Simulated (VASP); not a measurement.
# MgO (Fm-3m) in VASP: further runs, part 2 of 2

VASP 6.6.1.

## (4) Relaxation of the atoms, PBEsol (strained cell)

File INCAR:

```
SYSTEM = MgO
PREC = Accurate
ENCUT = 520
EDIFF = 1E-7
ISMEAR = 0
SIGMA = 0.02
LREAL = .FALSE.
LASPH = .TRUE.
NELM = 120
ALGO = Normal
ISIF = 2
LWAVE = .FALSE.
LCHARG = .FALSE.
GGA = PS
IBRION = 2
NSW = 60
EDIFFG = -0.002
GGA_COMPAT = .FALSE.
NELMIN = 4
```

File KPOINTS:

```
regular mesh
0
G
  8 8 8
  0 0 0
```

File POSCAR:

```
MgO
1.0
    0.0000000000      2.0863042994      2.0863042994
    2.0863042994      0.0000000000      2.0863042994
    2.0863042994      2.0863042994      0.0000000000
Mg O
1 1
Direct
    0.0000000000      0.0000000000      0.0000000000
    0.5000000000      0.5000000000      0.5000000000
```

Potentials or basis: VASP PAW PBE potentials, release 64 (Mg, O).

Command:

```sh
> cat potpaw_PBE.64/Mg/POTCAR potpaw_PBE.64/O/POTCAR > POTCAR
> mpirun -np 1 vasp_std > vasp.out
```

OUTCAR:

```text
SYSTEM = MgO
   PREC = Accurate
   ENCUT = 520
   EDIFF = 1E-7
   ISMEAR = 0
   LREAL = .FALSE.
   LASPH = .TRUE.
   NELM = 120
   ISIF = 2
   GGA = PS
   IBRION = 2
   NSW = 60
   EDIFFG = -0.002
   NELMIN = 4

 ion  position               nearest neighbor table
   1  0.000  0.000  0.000-   2 2.09   2 2.09   2 2.09   2 2.09   2 2.09   2 2.09
   2  0.500  0.500  0.500-   1 2.09   1 2.09   1 2.09   1 2.09   1 2.09   1 2.09

  LATTYP: Found a face centered cubic cell.
 ALAT       =     4.1726085988

  Lattice vectors:

 A1 = (   0.0000000000,   2.0863042994,   2.0863042994)
 A2 = (   2.0863042994,   0.0000000000,   2.0863042994)
 A3 = (   2.0863042994,   2.0863042994,   0.0000000000)

Analysis of symmetry for initial positions (statically):
=====================================================================
 Subroutine PRICEL returns:
 Original cell was already a primitive cell.

 Routine SETGRP: Setting up the symmetry group for a
 face centered cubic supercell.

 Subroutine GETGRP returns: Found 48 space group operations
 (whereof 48 operations were pure point group operations)
 out of a pool of 48 trial point group operations.

The static configuration has the point symmetry O_h .

Analysis of symmetry for dynamics (positions and initial velocities):
=====================================================================
 Subroutine PRICEL returns:
 Original cell was already a primitive cell.

 Routine SETGRP: Setting up the symmetry group for a
 face centered cubic supercell.

 Subroutine GETGRP returns: Found 48 space group operations
 (whereof 48 operations were pure point group operations)
 out of a pool of 48 trial point group operations.

The dynamic configuration has the point symmetry O_h .

 Subroutine INISYM returns: Found 48 space group operations
 (whereof 48 operations are pure point group operations),
[... 119 lines left out ...]
  Thomas-Fermi vector in A             =   2.379829
   LORBIT       =      0    0 simple, 1 ext, 2 COOP (PROOUT), +10 PAW based schemes
   GGA     = PS    functional components
   LHFCALC =     F    Hartree Fock is set to
   AEXX    =    0.0000 exact exchange contribution
   IVDW    =     0    specifies the selected vdW correction
   LEPSILON=     F    determine dielectric tensor
   LRPA    =     F    only Hartree local field effects (RPA)
 conjugate gradient relaxation of ions
 non-spin polarized calculation
 Gauss-broadening in eV      SIGMA  =   0.02
  energy-cutoff  :      520.00
  volume of cell :       18.16
 maximum number of plane-waves:       531
 NGX is ok and might be reduce to    24

 number of electron       8.0000002 magnetization

 Free energy of the ion-electron system (eV)
  ---------------------------------------------------
  ext. energy  EPLUGINS =         0.00000000
  ---------------------------------------------------
  free energy    TOTEN  =       -12.50504828 eV

  energy without entropy =      -12.50504828  energy(sigma->0) =      -12.50504828

 E-fermi :   3.4535     XC(G=0): -11.4477

 val. band max:        3.2825236516   @ k =   0.0000   0.0000   0.0000
 cond. band min:       8.1943423564   @ k =   0.0000   0.0000   0.0000
 fundamental gap:      4.9118187048
 Fermi energy:         3.4535032101

 k-point     1 :       0.0000    0.0000    0.0000
  band No.  band energies     occupation
      1     -14.0726      2.00000
      2       3.2825      2.00000
      3       3.2825      2.00000
      4       3.2825      2.00000
      5       8.1943      0.00000
      6      19.0705      0.00000
      7      19.0705      0.00000
      8      19.0705      0.00000
[... 243 lines left out ...]
 k-point    24 :      -0.3750    0.2500    0.1250
  band No.  band energies     occupation
      1     -12.5222      2.00000
      2      -0.8884      2.00000
      3       1.2499      2.00000
      4       2.2424      2.00000
      5      13.0120      0.00000
      6      15.6258      0.00000
      7      16.9693      0.00000
      8      20.3993      0.00000

 [... further k-points ...]

------------------------ aborting loop because EDIFF is reached ----------------------------------------

  FORCE on cell =-STRESS in cart. coord.  units (eV):
  Direction    XX          YY          ZZ          XY          YZ          ZX
  --------------------------------------------------------------------------------------
  -------------------------------------------------------------------------------------
  Total        0.5124839      0.5124839      0.5124839      0.0000000      0.0000000     -0.0000000
  in kB       45.2093065     45.2093065     45.2093065      0.0000000      0.0000000     -0.0000000
  external PRESSURE =      45.2093065 kB  Pullay stress =       0.0000000 kB

 VOLUME and BASIS-vectors are now :
 -----------------------------------------------------------------------------
  energy-cutoff  :      520.00
  volume of cell :       18.16
      direct lattice vectors                 reciprocal lattice vectors
     0.000000000  2.086304299  2.086304299    -0.239658232  0.239658232  0.239658232
     2.086304299  0.000000000  2.086304299     0.239658232 -0.239658232  0.239658232
     2.086304299  2.086304299  0.000000000     0.239658232  0.239658232 -0.239658232

 POSITION                                       TOTAL-FORCE (eV/Angst)
 -----------------------------------------------------------------------------------
      0.00000      0.00000      0.00000        -0.000000     -0.000000      0.000000
      2.08630      2.08630      2.08630         0.000000      0.000000     -0.000000
 -----------------------------------------------------------------------------------
    total drift:                               -0.000000     -0.000000      0.000000

  FREE ENERGIE OF THE ION-ELECTRON SYSTEM (eV)
  ---------------------------------------------------
  free  energy   TOTEN  =       -12.5050482829 eV

  energy  without entropy=      -12.5050482829  energy(sigma->0) =      -12.50504828

 reached required accuracy - stopping structural energy minimisation
```

OSZICAR:

```text
N       E                     dE             d eps       ncg     rms          rms(c)
DAV:   1     0.871308062155E+01    0.87131E+01   -0.47911E+03   552   0.872E+02
DAV:   2    -0.136739103009E+02   -0.22387E+02   -0.21570E+02   576   0.135E+02
DAV:   3    -0.138981662709E+02   -0.22426E+00   -0.22426E+00   552   0.147E+01
DAV:   4    -0.138985353466E+02   -0.36908E-03   -0.36908E-03   624   0.544E-01
DAV:   5    -0.138985355318E+02   -0.18522E-06   -0.18522E-06   576   0.102E-02    0.670E+00
DAV:   6    -0.125423076219E+02    0.13562E+01   -0.85908E+00   464   0.207E+01    0.219E+00
DAV:   7    -0.125181003932E+02    0.24207E-01   -0.33858E-02   480   0.240E+00    0.127E+00
DAV:   8    -0.125050823157E+02    0.13018E-01   -0.18701E-02   464   0.212E+00    0.136E-01
DAV:   9    -0.125050081932E+02    0.74122E-04   -0.28643E-04   664   0.153E-01    0.699E-02
DAV:  10    -0.125050482874E+02   -0.40094E-04   -0.49780E-05   472   0.788E-02    0.343E-03
DAV:  11    -0.125050482327E+02    0.54613E-07   -0.13619E-06   640   0.884E-03    0.175E-03
DAV:  12    -0.125050482829E+02   -0.50160E-07   -0.61434E-08   280   0.276E-03
   1 F= -.12505048E+02 E0= -.12505048E+02  d E =-.125050E+02
```

It took 5.7 s on 1 thread of Intel Xeon (Emerald Rapids), shared host; peak memory 0.14 GiB.

Results:

| Property | Result |
| --- | --- |
| Free energy | -12.5050 eV |
| Pressure after relaxing | 4.5 GPa |
| Band gap on the k mesh | 4.91 eV |

Final structure:
```
Mg O
1.0
     0.00000    2.08630    2.08630
     2.08630    0.00000    2.08630
     2.08630    2.08630    0.00000
Mg O
1 1
Direct
  0.00000 0.00000 0.00000
  0.50000 0.50000 0.50000
```

Levels at points of the mesh, in eV from the valence-band top:
| k point | band 2 | band 3 | band 4 | band 5 | band 6 | band 7 |
| --- | --- | --- | --- | --- | --- | --- |
| (0.00, 0.00, 0.00) | 0.00 | 0.00 | 0.00 | 4.91 | 15.79 | 15.79 |
| (0.50, 0.00, 0.00) | -4.81 | -0.70 | -0.70 | 7.92 | 12.82 | 16.47 |
| (0.50, 0.50, 0.00) | -4.26 | -1.41 | -1.41 | 8.95 | 10.18 | 13.27 |

Caveat: the cell differs from its parent crystal (strained cell); the relaxation stopped at its first step, so nothing moved; the PAW data sets were made with another functional, which shifts forces and pressure a little.
